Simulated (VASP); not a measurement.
# CdSe (P6_3mc) in VASP: further runs

Runs on CdSe. Level: PBE. Tasks: dielectric tensor, electric field gradients.

Program: VASP 6.6.1. These are calculated values, not measurements. Logs are shortened: lines on timing, memory, paths and dates and some standing lists are left out, and cuts for length are marked.

## Step 1: The cell of the first run

Symmetry: P6_3mc, No. 186, hexagonal system. The conventional cell has a = 4.346 Å, b = 4.346 Å, c = 7.090 Å, α = 90.00°, β = 90.00°, γ = 120.00°. Cd (site symmetry 3m) has 4 Se at 2.66 to 2.67 Å within 3.5 Å. Within 3.5 Å of Se (site symmetry 3m) lie 4 Cd at 2.66 to 2.67 Å.

## Step 2: Dielectric tensor, PBE

INCAR

```
PREC     = Accurate       # precision mode
ENCUT    = 400            # plane-wave cutoff, eV
EDIFF    = 1E-8           # SCF threshold, eV
ISMEAR   = 0              # smearing method
SIGMA    = 0.01           # smearing width, eV
LREAL    = False          # projectors in reciprocal space
LASPH    = True           # aspherical terms in the spheres
NELM     = 120            # most SCF steps
ALGO     = Normal         # electronic algorithm
ISIF     = 2              # what is computed and relaxed
LWAVE    = False          # write WAVECAR
LCHARG   = False          # write CHGCAR
GGA      = PE             # functional
LEPSILON = True           # dielectric tensor by DFPT
GGA_COMPAT= False
```

KPOINTS

```
regular mesh
0
Gamma
  5 5 3
```

POSCAR

```
CdSe
1.0
    4.3460853832      0.0000000000      0.0000000000
   -2.1730426916      3.7638203488      0.0000000000
    0.0000000000      0.0000000000      7.0898398800
Cd Se
2 2
Direct
    0.6666666667      0.3333333333      0.4999533600
    0.3333333333      0.6666666667      0.9999533600
    0.6666666667      0.3333333333      0.8759066400
    0.3333333333      0.6666666667      0.3759066400
```

Potentials or basis: VASP PAW PBE potentials, release 64 (Cd, Se).

Command:

```bash
cat potpaw_PBE.64/Cd/POTCAR potpaw_PBE.64/Se/POTCAR > POTCAR
mpirun -np 1 vasp_std > vasp.out
```

OUTCAR:

```text
PREC = Accurate
   ENCUT = 400
   EDIFF = 1E-8
   ISMEAR = 0
   LREAL = False
   LASPH = True
   NELM = 120
   ISIF = 2
   GGA = PE
   LEPSILON = True

 ion  position               nearest neighbor table
   1  0.667  0.333  0.500-   4 2.66   4 2.66   4 2.66   3 2.67
   2  0.333  0.667  1.000-   3 2.66   3 2.66   3 2.66   4 2.67
   3  0.667  0.333  0.876-   2 2.66   2 2.66   2 2.66   1 2.67
   4  0.333  0.667  0.376-   1 2.66   1 2.66   1 2.66   2 2.67

  LATTYP: Found a hexagonal cell.
 ALAT       =     4.3460853832
 C/A-ratio  =     1.6313162892

  Lattice vectors:

 A1 = (   4.3460853832,   0.0000000000,   0.0000000000)
 A2 = (  -2.1730426916,   3.7638203488,   0.0000000000)
 A3 = (   0.0000000000,   0.0000000000,   7.0898398800)

Analysis of symmetry for initial positions (statically):
=====================================================================
 Subroutine PRICEL returns:
 Original cell was already a primitive cell.

 Routine SETGRP: Setting up the symmetry group for a
 hexagonal supercell.

 Subroutine GETGRP returns: Found 12 space group operations
 (whereof  6 operations were pure point group operations)
 out of a pool of 24 trial point group operations.

The static configuration has the point symmetry C_3v.
 The point group associated with its full space group is C_6v.

Analysis of symmetry for dynamics (positions and initial velocities):
=====================================================================
 Subroutine PRICEL returns:
 Original cell was already a primitive cell.

 Routine SETGRP: Setting up the symmetry group for a
 hexagonal supercell.

 Subroutine GETGRP returns: Found 12 space group operations
 (whereof  6 operations were pure point group operations)
 out of a pool of 24 trial point group operations.

The dynamic configuration has the point symmetry C_3v.
 The point group associated with its full space group is C_6v.

 Subroutine INISYM returns: Found 12 space group operations
 (whereof  6 operations are pure point group operations),
 and found     1 'primitive' translations

----------------------------------------------------------------------------------------

                                     Primitive cell

  volume of cell :     115.9748

  direct lattice vectors                    reciprocal lattice vectors
     4.346085383  0.000000000  0.000000000     0.230092120  0.132843747  0.000000000
    -2.173042692  3.763820349  0.000000000     0.000000000  0.265687495  0.000000000
     0.000000000  0.000000000  7.089839880     0.000000000  0.000000000  0.141046909

  length of vectors
     4.346085383  4.346085383  7.089839880     0.265687495  0.265687495  0.141046909

  position of ions in fractional coordinates (direct lattice)
     0.666666667  0.333333333  0.499953360
     0.333333333  0.666666667  0.999953360
     0.666666667  0.333333333  0.875906640
     0.333333333  0.666666667  0.375906640

  ion indices of the primitive-cell ions
   primitive index   ion index
                 1           1
                 2           2
                 3           3
                 4           4

----------------------------------------------------------------------------------------

 KPOINTS: regular mesh

Automatic generation of k-mesh.
 Grid dimensions read from file:
 generate k-points for:    5    5    3

 Generating k-lattice:

  Cartesian coordinates                     Fractional coordinates (reciprocal lattice)
     0.046018424  0.026568749  0.000000000     0.200000000 -0.000000000  0.000000000
     0.000000000  0.053137499  0.000000000     0.000000000  0.200000000  0.000000000
     0.000000000  0.000000000  0.047015636     0.000000000  0.000000000  0.333333333

  Length of vectors
     0.053137499  0.053137499  0.047015636

  Shift w.r.t. Gamma in fractional coordinates (k-lattice)
     0.000000000  0.000000000  0.000000000

 Subroutine IBZKPT returns following result:
 ===========================================

 Found     10 irreducible k-points:

 Following reciprocal coordinates:
            Coordinates               Weight
  0.000000  0.000000  0.000000      1.000000
  0.200000  0.000000  0.000000      6.000000
[... 25 lines left out ...]
   NELM   =    120;   NELMIN=  2; NELMDL= -5     # of ELM steps
   EDIFF  = 0.1E-07   stopping-criterion for ELM
   LREAL  =      F    real-space projection
   EDIFFG = 0.1E-06   stopping-criterion for IOM
   NSW    =      0    number of steps for IOM
   IBRION =     -1    ionic relax: 0-MD 1-quasi-New 2-CG
   NFREE  =      0    steps in history (QN), initial steepest desc. (CG)
   ISIF   =      2    stress and relaxation
   ISYM   =      2    0-nonsym 1-usesym 2-fastsym
   POTIM  = 0.5000    time-step for ionic-motion
   TEBEG  =    0.0;   TEEND  =   0.0 temperature during run
   PSTRESS=    0.0 pullay stress
   NELECT =      36.0000    total number of electrons
   NUPDOWN=      -1.0000    fix difference up-down
   EMIN   =  10.00;   EMAX   =-10.00  energy-range for DOS
   EFERMI =   0.00;   METHOD = LEGACY
   ISMEAR =     0;   SIGMA  =   0.01  broadening in eV -4-tet -1-fermi 0-gaus
   EFERMI_NEDOS =   21; number of points for ismear=-14 and -15
   IALGO  =     38    algorithm
   IMIX   =      4    mixing-type and parameters
     AMIX     =   0.40;   BMIX     =  1.00
     AMIX_MAG =   1.60;   BMIX_MAG =  1.00
  volume/ion in A,a.u.               =      28.99       195.66
  Fermi-wavevector in a.u.,A,eV,Ry     =   1.108463  2.094691 16.717341  1.228690
  Thomas-Fermi vector in A             =   2.244990
   LORBIT       =      0    0 simple, 1 ext, 2 COOP (PROOUT), +10 PAW based schemes
   GGA     = PE    functional components
   LHFCALC =     F    Hartree Fock is set to
   AEXX    =    0.0000 exact exchange contribution
   IVDW    =     0    specifies the selected vdW correction
   LEPSILON=     T    determine dielectric tensor
   LRPA    =     F    only Hartree local field effects (RPA)
 non-spin polarized calculation
 Gauss-broadening in eV      SIGMA  =   0.01
  energy-cutoff  :      400.00
  volume of cell :      115.97
 maximum number of plane-waves:      2117
   NGX = 15   NGY = 15   NGZ = 23

--------------------------------------- Ionic step        1  -------------------------------------------

 number of electron      36.0000012 magnetization

 E-fermi :   0.7679     XC(G=0):  -8.7399

 val. band max:        0.7161380154   @ k =   0.0000   0.0000   0.0000
 cond. band min:       1.3112557986   @ k =   0.0000   0.0000   0.0000
 fundamental gap:      0.5951177832
 Fermi energy:         0.7679410112

 k-point     1 :       0.0000    0.0000    0.0000
  band No.  band energies     occupation
      1     -11.7179      2.00000
      2     -11.3665      2.00000
      3      -7.1184      2.00000
      4      -7.1128      2.00000
      5      -7.1128      2.00000
      6      -7.0508      2.00000
[... 239 lines left out ...]
     21       6.0402      0.00000
     22       6.0592      0.00000

  FORCE on cell =-STRESS in cart. coord.  units (eV):
  Direction    XX          YY          ZZ          XY          YZ          ZX
  --------------------------------------------------------------------------------------
  -------------------------------------------------------------------------------------
  Total        0.8523023      0.8523023      0.8131118      0.0000000      0.0000000      0.0000000
  in kB       11.7744517     11.7744517     11.2330389      0.0000000      0.0000000      0.0000000
  external PRESSURE =      11.5939807 kB  Pullay stress =       0.0000000 kB

 VOLUME and BASIS-vectors are now :
 -----------------------------------------------------------------------------
  energy-cutoff  :      400.00
  volume of cell :      115.97
      direct lattice vectors                 reciprocal lattice vectors
     4.346085383  0.000000000  0.000000000     0.230092120  0.132843747  0.000000000
    -2.173042692  3.763820349  0.000000000     0.000000000  0.265687495  0.000000000
     0.000000000  0.000000000  7.089839880     0.000000000  0.000000000  0.141046909

 POSITION                                       TOTAL-FORCE (eV/Angst)
 -----------------------------------------------------------------------------------
      2.17304      1.25461      3.54459         0.000000      0.000000      0.009150
     -0.00000      2.50921      7.08951        -0.000000      0.000000      0.009150
      2.17304      1.25461      6.21004        -0.000000      0.000000     -0.009150
     -0.00000      2.50921      2.66512        -0.000000      0.000000     -0.009150
 -----------------------------------------------------------------------------------
    total drift:                               -0.000000      0.000000     -0.000616

  FREE ENERGIE OF THE ION-ELECTRON SYSTEM (eV)
  ---------------------------------------------------
  free  energy   TOTEN  =       -10.9577923107 eV

  energy  without entropy=      -10.9577923107  energy(sigma->0) =      -10.95779231

 HEAD OF MICROSCOPIC STATIC DIELECTRIC TENSOR (INDEPENDENT PARTICLE, excluding Hartree and local field effects)
 ------------------------------------------------------
          21.246858     0.000000     0.000000
           0.000000    21.246858     0.000000
           0.000000     0.000000    19.440230
 ------------------------------------------------------

 Free energy of the ion-electron system (eV)
  ---------------------------------------------------
  ---------------------------------------------------
  free energy    TOTEN  =        -6.71931154 eV

  energy without entropy =       -6.71931154

------------------------ aborting loop because EDIFF is reached ----------------------------------------

--------------------------------------- Ionic step        2  -------------------------------------------

------------------------ aborting loop because EDIFF is reached ----------------------------------------

--------------------------------------- Ionic step        3  -------------------------------------------

 Free energy of the ion-electron system (eV)
  ---------------------------------------------------
  ---------------------------------------------------
  free energy    TOTEN  =        -6.12119835 eV

  energy without entropy =       -6.12119835

------------------------ aborting loop because EDIFF is reached ----------------------------------------

 PIEZOELECTRIC TENSOR FIELD DIRECTION 3  (e Angst)
 -----------------------------------------------------------------------------
     3.27239  0.00000  0.00000           ( -0.03787  0.00000  0.00000)
     0.00000  3.27239 -0.00000           (  0.00000 -0.03787  0.00000)
     0.00000  0.00000 -6.91871           (  0.00000  0.00000  0.08530)

 PIEZOELECTRIC TENSOR FIELD DIRECTION 3  (C/m^2)
 -----------------------------------------------------------------------------
     0.45208  0.00000  0.00000
     0.00000  0.45208 -0.00000
     0.00000  0.00000 -0.95581

 MACROSCOPIC STATIC DIELECTRIC TENSOR (including local field effects in DFT)
 ------------------------------------------------------
          21.034176     0.000000     0.000000
           0.000000    21.034176     0.000000
           0.000000     0.000000    19.248116
 ------------------------------------------------------

 PIEZOELECTRIC TENSOR (including local field effects)  for field in x, y, z        (e  Angst)
          XX          YY          ZZ          XY          YZ          ZX
  --------------------------------------------------------------------------------
  x    -0.00000     0.00000     0.00000    -0.00000     0.00000     3.74064
  y     0.00000    -0.00000     0.00000     0.00000     3.74063     0.00000
  z     3.27239     3.27239    -6.91871     0.00000     0.00000     0.00000

 PIEZOELECTRIC TENSOR (including local field effects)  for field in x, y, z        (C/m^2)
          XX          YY          ZZ          XY          YZ          ZX
  --------------------------------------------------------------------------------
  x    -0.00000     0.00000     0.00000    -0.00000     0.00000     0.51676
  y     0.00000    -0.00000     0.00000     0.00000     0.51676     0.00000
  z     0.45208     0.45208    -0.95581     0.00000     0.00000     0.00000

 BORN EFFECTIVE CHARGES (including local field effects) (in |e|, cummulative output)
 ---------------------------------------------------------------------------------
 ion    1
    1     2.59836     0.00000    -0.00000
    2     0.00000     2.59836     0.00000
    3     0.00000     0.00000     2.66020
 ion    2
    1     2.59836     0.00000    -0.00000
    2    -0.00000     2.59836     0.00000
    3    -0.00000     0.00000     2.66020
 ion    3
    1    -2.59836     0.00000     0.00000
    2    -0.00000    -2.59836     0.00000
    3    -0.00000     0.00000    -2.66020
 ion    4
    1    -2.59836     0.00000     0.00000
    2     0.00000    -2.59836     0.00000
    3    -0.00000     0.00000    -2.66020
```

Run time: 4.2 min. Hardware: 1 thread of Intel Xeon 8481C, shared host; peak memory 0.27 GiB.

Results:

- Band gap on the k mesh: 0.60 eV
- Electronic dielectric tensor (diagonal): 21.03, 21.03, 19.25
- Born charges (mean of the diagonal): Cd +2.62; Se -2.62 e

Electronic dielectric tensor:
```
21.03  0.00  0.00
 0.00 21.03  0.00
 0.00  0.00 19.25
```

Born effective charge tensors (e):
atom 1, Cd
```
2.60 0.00 0.00
0.00 2.60 0.00
0.00 0.00 2.66
```
atom 2, Cd
```
2.60 0.00 0.00
0.00 2.60 0.00
0.00 0.00 2.66
```
atom 3, Se
```
-2.60  0.00  0.00
 0.00 -2.60  0.00
 0.00  0.00 -2.66
```
atom 4, Se
```
-2.60  0.00  0.00
 0.00 -2.60  0.00
 0.00  0.00 -2.66
```

Caveat: the gap is small at this level, which inflates the dielectric constant; semilocal functionals underestimate gaps, and a narrow one can read as zero.

(Part 1 of 2 ends here.)
